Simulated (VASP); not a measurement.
# WS2 (R3m) in VASP: further runs, part 2 of 3

VASP 6.6.1. Earlier steps stand in the parts before.

### 4 Single point, PBEsol (strained)

INCAR reads:

```
ALGO = Normal
EDIFF = 1E-6
ENCUT = 520
GGA = PS
ISIF = 2
ISMEAR = 0
LASPH = True
LCHARG = False
LREAL = False
LWAVE = False
NBANDS = 20
NELM = 80
PREC = Accurate
SIGMA = 0.02
```

KPOINTS reads:

```
k-points
0
Gamma
  12 12 12
```

POSCAR reads:

```
WS2
1.0
    1.6182385438      0.9342904589      6.5013886505
   -1.6182385438      0.9342904589      6.5013886505
    0.0000000000     -1.8685809178      6.5013886505
W S
1 2
Direct
    0.0023863938      0.0023863938      0.0023863938
    0.7525014859      0.7525014859      0.7525014859
    0.5764121202      0.5764121202      0.5764121202
```

Started as:

```console
$ cat potpaw_PBE.64/W_sv/POTCAR potpaw_PBE.64/S/POTCAR > POTCAR
$ mpirun -np 1 vasp_std > vasp.out
```

It took 20 min on 1 thread of AMD EPYC 7R43 (Zen 3), shared host; peak memory 0.43 GiB.

The run converged. Its results:

```
Free energy            : -24.5680 eV
Pressure               : -18.3 GPa
Largest force          : 3.578 eV/Å
Band gap on the k mesh : 0.96 eV, indirect (least direct gap 1.87 eV)
```

Forces on the atoms (eV/Å):
```
W    0.000  0.000 -1.763
S    0.000  0.000 -1.815
S    0.000  0.000  3.578
```

Stress tensor (GPa, compression positive):
```
-14.51   0.00   0.00
  0.00 -14.51   0.00
  0.00   0.00 -25.79
```

Levels at points of the mesh, in eV from the valence-band top:
```tsv
k point	band 9	band 10	band 11	band 12	band 13	band 14	band 15	band 16	band 17	band 18
(0.00, 0.00, 0.00)	-2.42	-1.57	-1.20	-1.20	-0.77	2.13	2.13	2.63	2.63	4.46
(0.50, 0.00, 0.00)	-4.36	-3.06	-2.26	-1.22	-0.98	2.52	2.58	3.45	3.50	4.45
(0.50, 0.50, 0.00)	-4.04	-2.98	-2.80	-1.18	-1.03	2.49	2.55	3.28	3.89	5.09
(0.50, 0.50, 0.50)	-2.43	-2.43	-1.17	-1.17	0.00	2.12	2.12	2.61	2.61	5.06
```

Caveat: the cell differs from its parent crystal (strained); the PAW data sets were made with another functional, which shifts forces and pressure a little; spin-orbit coupling is left out, which moves the levels of the heavy elements. A k mesh can miss the band edges.

### 5 Relaxation of shape and atoms at fixed volume, PBEsol (volume scaled by 1.03)

INCAR reads:

```
SYSTEM = WS2
  PREC = Accurate
  ENCUT = 600
  EDIFF = 1E-7
  ISMEAR = 0
  SIGMA = 0.02
  LREAL = .False.
  LASPH = .True.
  NELM = 80
  ALGO = Normal
  ISIF = 4
  LWAVE = .False.
  LCHARG = .False.
  GGA = PS
  IBRION = 2
  NSW = 50
  EDIFFG = -0.01
```

KPOINTS reads:

```
regular mesh
0
Gamma
  12 12 12
  0 0 0
```

POSCAR reads:

```
WS2
1.0
    1.5893867406      0.9176328626      6.4335441991
   -1.5893867406      0.9176328626      6.4335441991
    0.0000000000     -1.8352657251      6.4335441991
W S
1 2
Direct
    0.0006715132      0.0006715132      0.0006715132
    0.2520369930      0.2520369930      0.2520369930
    0.4159914938      0.4159914938      0.4159914938
```

Potentials or basis: VASP PAW PBE potentials, release 64 (W_sv, S).

Started as:

```console
$ cat potpaw_PBE.64/W_sv/POTCAR potpaw_PBE.64/S/POTCAR > POTCAR
$ mpirun -np 1 vasp_std > vasp.out
```

OUTCAR:

```text
SYSTEM = WS2
   PREC = Accurate
   ENCUT = 600
   EDIFF = 1E-7
   ISMEAR = 0
   LREAL = .False.
   LASPH = .True.
   NELM = 80
   ISIF = 4
   GGA = PS
   IBRION = 2
   NSW = 50
   EDIFFG = -0.01

 ion  position               nearest neighbor table
   1  0.001  0.001  0.001-   2 2.42   2 2.42   2 2.42   3 2.42   3 2.42   3 2.42
   2  0.252  0.252  0.252-   1 2.42   1 2.42   1 2.42
   3  0.416  0.416  0.416-   1 2.42   1 2.42   1 2.42

  LATTYP: Found a trigonal (rhomboedric) cell.
 ALAT       =     6.6901936626
 COS(alpha) =     0.8871213549

  Lattice vectors:

 A1 = (   1.5893867406,   0.9176328626,   6.4335441991)
 A2 = (  -1.5893867406,   0.9176328626,   6.4335441991)
 A3 = (   0.0000000000,  -1.8352657251,   6.4335441991)

Analysis of symmetry for initial positions (statically):
=====================================================================
 Subroutine PRICEL returns:
 Original cell was already a primitive cell.

 Routine SETGRP: Setting up the symmetry group for a
 trigonal (rhombohedral) supercell.

 Subroutine GETGRP returns: Found  6 space group operations
 (whereof  6 operations were pure point group operations)
 out of a pool of 12 trial point group operations.

The static configuration has the point symmetry C_3v.

Analysis of symmetry for dynamics (positions and initial velocities):
=====================================================================
 Subroutine PRICEL returns:
 Original cell was already a primitive cell.

 Routine SETGRP: Setting up the symmetry group for a
 trigonal (rhombohedral) supercell.

 Subroutine GETGRP returns: Found  6 space group operations
 (whereof  6 operations were pure point group operations)
 out of a pool of 12 trial point group operations.

The dynamic configuration has the point symmetry C_3v.

[... 126 lines left out ...]
   LHFCALC =     F    Hartree Fock is set to
   AEXX    =    0.0000 exact exchange contribution
   IVDW    =     0    specifies the selected vdW correction
   LEPSILON=     F    determine dielectric tensor
   LRPA    =     F    only Hartree local field effects (RPA)
 conjugate gradient relaxation of ions
 non-spin polarized calculation
 Gauss-broadening in eV      SIGMA  =   0.02
  energy-cutoff  :      600.00
  volume of cell :       56.30
 maximum number of plane-waves:      1903
 NGX is ok and might be reduce to    54
   NGX = 27   NGY = 27   NGZ = 27

--------------------------------------- Ionic step        1  -------------------------------------------

 number of electron      26.0000000 magnetization

 Free energy of the ion-electron system (eV)
  ---------------------------------------------------
  ext. energy  EPLUGINS =         0.00000000
  ---------------------------------------------------
  free energy    TOTEN  =       -25.25222240 eV

  energy without entropy =      -25.25222240  energy(sigma->0) =      -25.25222240

------------------------ aborting loop because EDIFF is reached ----------------------------------------

  FORCE on cell =-STRESS in cart. coord.  units (eV):
  Direction    XX          YY          ZZ          XY          YZ          ZX
  --------------------------------------------------------------------------------------
  -------------------------------------------------------------------------------------
  Total       -1.5175451     -1.5175451     -1.6225444      0.0000000     -0.0000000      0.0000000
  in kB      -43.1869067    -43.1869067    -46.1750207      0.0000000     -0.0000000      0.0000000
  external PRESSURE =     -44.1829447 kB  Pullay stress =       0.0000000 kB
[... 246 lines left out ...]
--------------------------------------- Ionic step        8  -------------------------------------------

 number of electron      26.0000000 magnetization

 Free energy of the ion-electron system (eV)
  ---------------------------------------------------
  ext. energy  EPLUGINS =         0.00000000
  ---------------------------------------------------
  free energy    TOTEN  =       -25.27308565 eV

  energy without entropy =      -25.27308565  energy(sigma->0) =      -25.27308565

 E-fermi :   6.7033     XC(G=0): -10.6930

 val. band max:        6.4677202031   @ k =   0.5000   0.5000   0.5000
 cond. band min:       7.7577434016   @ k =  -0.1667   0.1667   0.0000
 fundamental gap:      1.2900231985
 Fermi energy:         6.7032656851

 k-point     1 :       0.0000    0.0000    0.0000
  band No.  band energies     occupation
      1     -67.8681      2.00000
      2     -32.1423      2.00000
      3     -31.9526      2.00000
      4     -31.9526      2.00000
      5      -8.8825      2.00000
      6      -7.0404      2.00000
[... 457 lines left out ...]
      4     -32.0686      2.00000
      5      -6.4387      2.00000
      6      -6.2506      2.00000
[... 9 lines left out ...]
     16       9.8230      0.00000
     17      11.0039      0.00000

 [... further k-points ...]

------------------------ aborting loop because EDIFF is reached ----------------------------------------

  FORCE on cell =-STRESS in cart. coord.  units (eV):
  Direction    XX          YY          ZZ          XY          YZ          ZX
  --------------------------------------------------------------------------------------
  -------------------------------------------------------------------------------------
  Total       -0.1178507     -0.1178507     -0.1007727      0.0000000     -0.0000000      0.0000000
  in kB       -3.3538412     -3.3538412     -2.8678290      0.0000000     -0.0000000      0.0000000
  external PRESSURE =      -3.1918371 kB  Pullay stress =       0.0000000 kB
[... 18 lines left out ...]
  FREE ENERGIE OF THE ION-ELECTRON SYSTEM (eV)
  ---------------------------------------------------
  free  energy   TOTEN  =       -25.2730856458 eV

  energy  without entropy=      -25.2730856458  energy(sigma->0) =      -25.27308565

 reached required accuracy - stopping structural energy minimisation
```

OSZICAR:

```text
N       E                     dE             d eps       ncg     rms          rms(c)
DAV:   1     0.210206536150E+03    0.21021E+03   -0.14349E+04  6426   0.167E+03
DAV:   2    -0.161527797959E+02   -0.22636E+03   -0.22274E+03  7959   0.400E+02
DAV:   3    -0.264341940827E+02   -0.10281E+02   -0.10127E+02  8337   0.777E+01
[... 66 lines left out ...]
       N       E                     dE             d eps       ncg     rms          rms(c)
DAV:   1    -0.252730825077E+02   -0.58656E-05   -0.82055E-04  6507   0.235E-01    0.263E-02
DAV:   2    -0.252730859423E+02   -0.34346E-05   -0.49042E-05  7439   0.524E-02    0.127E-02
DAV:   3    -0.252730856501E+02    0.29226E-06   -0.12735E-06  7905   0.951E-03    0.791E-03
DAV:   4    -0.252730856458E+02    0.42446E-08   -0.66962E-07  7747   0.520E-03
   8 F= -.25273086E+02 E0= -.25273086E+02  d E =-.924217E-05
```

Run time: 49 min. Hardware: 1 thread of Intel Xeon Platinum 8259CL at 2.50GHz (Skylake/Cascade Lake), shared host; peak memory 0.6 GiB.

Results:

- Free energy: -25.2731 eV
- Energy gained by relaxing: 7.0 meV/atom
- Ionic steps: 8
- Pressure after relaxing: -0.3 GPa
- Band gap on the k mesh: 1.29 eV, indirect (least direct gap 1.92 eV)

Forces in eV/Å, atoms in the order of the input:
```
W    0.000  0.000  0.002
S    0.000  0.000 -0.001
S    0.000  0.000 -0.001
```

The path:
| step | energy change (eV) | largest force (eV/Å) | pressure (GPa) | volume (Å³) |
| --- | --- | --- | --- | --- |
| 1 | 0.0000 | 0.4971 | -4.42 | 56.30 |
| 2 | -0.0118 | 0.0080 | -2.03 | 56.30 |
| 3 | -0.0118 | 0.0220 | -2.10 | 56.30 |
| 4 | -0.0184 | 0.0053 | -1.20 | 56.30 |
| 5 | -0.0209 | 0.0164 | -0.22 | 56.30 |
| 6 | -0.0209 | 0.0155 | -0.26 | 56.30 |
| 7 | -0.0209 | 0.0175 | -0.38 | 56.30 |
| 8 | -0.0209 | 0.0022 | -0.32 | 56.30 |

Final structure:
```cif
data_structure
_symmetry_space_group_name_H-M 'P 1'
_symmetry_Int_Tables_number 1
_cell_length_a 6.7959
_cell_length_b 6.7959
_cell_length_c 6.7959
_cell_angle_alpha 26.809
_cell_angle_beta 26.809
_cell_angle_gamma 26.809
_cell_volume 56.30
loop_
_atom_site_label
_atom_site_type_symbol
_atom_site_fract_x
_atom_site_fract_y
_atom_site_fract_z
_atom_site_occupancy
W1 W 0.00067 0.00067 0.00067 1
S1 S 0.25424 0.25424 0.25424 1
S2 S 0.41378 0.41378 0.41378 1
```

Caveat: the cell differs from its parent crystal (volume scaled by 1.03); the PAW data sets were made with another functional, which shifts forces and pressure a little; spin-orbit coupling is left out, which moves the levels of the heavy elements.

[end of part 2 of 3]
